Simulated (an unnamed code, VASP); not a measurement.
# Two plane-wave programs on V

Contents of INCAR:

```
PREC     = Accurate       # precision mode
ENCUT    = 520            # plane-wave cutoff, eV
EDIFF    = 1E-6           # SCF threshold, eV
ISMEAR   = 0              # smearing method
SIGMA    = 0.01           # smearing width, eV
LREAL    = False          # projectors in reciprocal space
LASPH    = True           # aspherical terms in the spheres
NELM     = 60             # most SCF steps
ALGO     = Normal         # electronic algorithm
ISIF     = 2              # what is computed and relaxed
LWAVE    = False          # write WAVECAR
LCHARG   = False          # write CHGCAR
GGA      = CA             # functional
NBANDS   = 12             # bands
```

Contents of KPOINTS:

```
Automatic mesh
0
Gamma
  15 15 15
```

Contents of POSCAR:

```
V
1.0
   -1.4636513664      1.4636513664      1.4636513664
    1.4636513664     -1.4636513664      1.4636513664
    1.4636513664      1.4636513664     -1.4636513664
V
1
Direct
    0.0000000000      0.0000000000      0.0000000000
```

Input for the unnamed code:

```yaml
crystal:
  lattice:
    - [-1.4636513664, 1.4636513664, 1.4636513664]
    - [1.4636513664, -1.4636513664, 1.4636513664]
    - [1.4636513664, 1.4636513664, -1.4636513664]
  atoms:
    - { symbol: V, position: [0.0, 0.0, 0.0] }
hamiltonian:
  xc: lda
  pseudopotentials:
    kind: paw
    paw:
      V: "pseudopotentials/V.paw"
basis:
  ecutwfc: 420
  fft_grid_basis: typed
kpoints:
  mp_grid: { grid: [15, 15, 15], shift: [0, 0, 0] }
magnetization:
  spin_polarized: false
scf:
  occupations: { method: gaussian, width: 0.01 }
  lower_state_search: "off"
output:
  stress: true
```

Alike in both runs: task single point; functional LDA; k mesh 15 × 15 × 15; occupations gaussian, width 0.01 eV; no spin polarisation.

|  | VASP | unnamed code |
| --- | --- | --- |
| version | VASP 6.6.1 | unnamed code |
| potentials or method | VASP PAW LDA potentials, release 64 (V_sv), cutoff 520 eV | plane waves (420 eV) with PAW, scalar-relativistic |
| valence electrons in the cell | 13 | 13 |

```csv
,VASP,unnamed code,unnamed code less VASP
pressure (GPa),0.1,-0.5,-0.57
```

LDA's correlation is that of Perdew and Zunger in VASP and of Perdew and Wang (1992) in the unnamed code.

Run times:

- unnamed code: 0.58 s of wall time on 2 threads of an Arm Neoverse V2, started by `dft run input.yaml --threads 2 --pin off --max-ram 5120MiB --backend cpu --events-out ev --progress --plain --runs-dir out`.

Each time is that of a single run on a host shared with other jobs, which can slow it. A run may also have computed things that aren't shown. The unnamed code was a development build. These times show the scale of the cost.
